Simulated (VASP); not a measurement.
# Ir (P6_3/mmc) in VASP: further runs, part 2 of 2

VASP 6.6.1.

## 3. Relaxation of cell and atoms, r2SCAN, target pressure 2 GPa, at which the enthalpy is minimised

The input, POSCAR:

```
Ir
1.0
    2.7513778900      0.0000000000      0.0000000000
   -1.3756889500      2.3827631500      0.0000000000
    0.0000000000      0.0000000000      4.4622900000
Ir
2
Direct
    0.6666666667      0.3333333333      0.7500000000
    0.3333333333      0.6666666667      0.2500000000
```

The input, INCAR.step1:

```
  PREC = Accurate
  ENCUT = 600
  ISMEAR = 1
  SIGMA = 0.1
  LREAL = False
  LASPH = True
  NELM = 100
  GGA = PE
  ALGO = Normal
  EDIFF = 1E-4
  LWAVE = True
  LCHARG = False
```

The input, INCAR.step2:

```
  PREC = Accurate
  ENCUT = 600
  EDIFF = 1E-6
  ISMEAR = 1
  SIGMA = 0.1
  LREAL = False
  LASPH = True
  NELM = 100
  ALGO = Normal
  ISIF = 3
  LWAVE = False
  LCHARG = False
  METAGGA = R2SCAN
  LMIXTAU = True
  IBRION = 2
  NSW = 80
  EDIFFG = -0.01
  PSTRESS = 20.0
  ISTART = 1
```

The input, KPOINTS:

```
regular mesh
0
Gamma
  14 14 8
```

Potentials or basis: VASP PAW PBE potentials, release 64 (Ir).

Run with:

```
cat potpaw_PBE.64/Ir/POTCAR > POTCAR
cp INCAR.step1 INCAR
mpirun -np 1 vasp_std > vasp.out
cp INCAR.step2 INCAR
mpirun -np 1 vasp_std > vasp.out
```

OUTCAR:

```text
PREC = Accurate
   ENCUT = 600
   EDIFF = 1E-6
   ISMEAR = 1
   LREAL = False
   LASPH = True
   NELM = 100
   ISIF = 3
   METAGGA = R2SCAN
   IBRION = 2
   NSW = 80
   EDIFFG = -0.01
   PSTRESS = 20.0
   ISTART = 1

 ion  position               nearest neighbor table
   1  0.667  0.333  0.750-   2 2.74   2 2.74   2 2.74   2 2.74   2 2.74   2 2.74
   2  0.333  0.667  0.250-   1 2.74   1 2.74   1 2.74   1 2.74   1 2.74   1 2.74

  LATTYP: Found a hexagonal cell.
 ALAT       =     2.7513778900
 C/A-ratio  =     1.6218382855

  Lattice vectors:

 A1 = (   2.7513778900,   0.0000000000,   0.0000000000)
 A2 = (  -1.3756889500,   2.3827631500,   0.0000000000)
 A3 = (   0.0000000000,   0.0000000000,   4.4622900000)

Analysis of symmetry for initial positions (statically):
=====================================================================
 Subroutine PRICEL returns:
 Original cell was already a primitive cell.

 Routine SETGRP: Setting up the symmetry group for a
 hexagonal supercell.

 Subroutine GETGRP returns: Found 24 space group operations
 (whereof 12 operations were pure point group operations)
 out of a pool of 24 trial point group operations.

The static configuration has the point symmetry D_3d.
 The point group associated with its full space group is D_6h.

Analysis of symmetry for dynamics (positions and initial velocities):
=====================================================================
 Subroutine PRICEL returns:
 Original cell was already a primitive cell.
[... 152 lines left out ...]

 Free energy of the ion-electron system (eV)
  ---------------------------------------------------
  ext. energy  EPLUGINS =         0.00000000
  ---------------------------------------------------
  free energy    TOTEN  =      -104.53804587 eV

  energy without entropy =     -104.53752646  energy(sigma->0) =     -104.53787273

 E-fermi :   9.7402     XC(G=0): -15.1047

 val. band max:        9.7401035741   @ k =   0.2857   0.0714   0.0000
 cond. band min:       9.7546371841   @ k =   0.1429   0.1429   0.3750
 fundamental gap:      0.0145336100
 Fermi energy:         9.7401615246

 k-point     1 :       0.0000    0.0000    0.0000
  band No.  band energies     occupation
      1      -1.5608      2.00000
      2       1.5674      2.00000
      3       5.8301      2.00000
      4       5.9368      2.00000
      5       5.9368      2.00000
      6       6.5795      2.00000
      7       6.5795      2.00000
      8       7.3628      2.00000
      9       7.3628      2.00000
     10       9.0358      2.00000
     11       9.9992     -0.00153
     12       9.9992     -0.00153
     13      16.8853      0.00000
[... 481 lines left out ...]
--------------------------------------- Ionic step        4  -------------------------------------------

 number of electron      18.0000000 magnetization

 Free energy of the ion-electron system (eV)
  ---------------------------------------------------
  ext. energy  EPLUGINS =         0.00000000
  ---------------------------------------------------
  free energy    TOTEN  =      -104.54847879 eV

  energy without entropy =     -104.54788227  energy(sigma->0) =     -104.54827995

 E-fermi :  10.1501     XC(G=0): -15.2674

 val. band max:       10.1488228786   @ k =   0.2857   0.0714   0.0000
 cond. band min:      10.1663117465   @ k =   0.1429   0.1429   0.3750
 fundamental gap:      0.0174888679
 Fermi energy:        10.1500966980

 k-point     1 :       0.0000    0.0000    0.0000
  band No.  band energies     occupation
      1      -1.4178      2.00000
      2       1.7158      2.00000
      3       6.0936      2.00000
      4       6.1994      2.00000
      5       6.1994      2.00000
      6       6.8694      2.00000
      7       6.8694      2.00000
      8       7.6818      2.00000
      9       7.6818      2.00000
     10       9.3756      2.00000
     11      10.4171     -0.00105
     12      10.4171     -0.00105
     13      17.5215      0.00000
[... 401 lines left out ...]
  energy  without entropy=     -104.5478822657  energy(sigma->0) =     -104.54827995

  enthalpy is  TOTEN    =      -104.1918096812 eV   P V=        0.3566691118

 reached required accuracy - stopping structural energy minimisation
```

OUTCAR.step1:

```text
PREC = Accurate
   ENCUT = 600
   ISMEAR = 1
   LREAL = False
   LASPH = True
[... 609 lines left out ...]
      1.37569      0.79425      3.34672         0.000000     -0.000000      0.000000
     -0.00000      1.58851      1.11557        -0.000000      0.000000      0.000000
 -----------------------------------------------------------------------------------
    total drift:                               -0.000000      0.000000     -0.000000

  FREE ENERGIE OF THE ION-ELECTRON SYSTEM (eV)
  ---------------------------------------------------
  free  energy   TOTEN  =       -17.5460628970 eV

  energy  without entropy=      -17.5451117278  energy(sigma->0) =      -17.54574584
```

Wall time 10 min (1 thread of AMD EPYC 7R13 (Zen 3), shared host); peak memory 0.18 GiB.

Results:

- Free energy: -104.5485 eV
- Relaxed volume: 14.29 Å³/atom
- Relaxed cell: a = 2.730 Å, b = 2.730 Å, c = 4.427 Å, α = 90.00°, β = 90.00°, γ = 120.00°
- Space group after relaxing (to 0.1 Å): P6_3/mmc (No. 194)
- Energy change on relaxing (the run minimises the enthalpy): -5.2 meV/atom
- Ionic steps: 4
- Pressure after relaxing: 2.0 GPa
- Band gap on the k mesh: zero (bands 9 and 10 overlap by 3.40 eV)

Stress tensor (GPa, compression positive):
```
1.93 0.00 0.00
0.00 1.93 0.00
0.00 0.00 2.05
```

The path:
```
step  energy change (eV)  largest force (eV/Å)  pressure (GPa)  volume (Å³)
   1              0.0000                0.0000           -6.59        29.25
   2              0.3398                0.0000           46.67        26.06
   3             -0.0107                0.0000            1.65        28.59
   4             -0.0104                0.0000            1.97        28.57
```

Final structure:
```xyz
2
Lattice="2.7300 0.0000 0.0000 -1.3650 2.3642 0.0000 0.0000 0.0000 4.4270" Properties=species:S:1:pos:R:3 pbc="T T T"
Ir    1.3650    0.7881    3.3202
Ir    0.0000    1.5761    1.1067
```

Caveat: the cell is relaxed towards a set pressure, so the run minimises the enthalpy, not the energy; the PAW data sets were made with another functional, which shifts forces and pressure a little; spin-orbit coupling is left out, which moves the levels of the heavy elements.
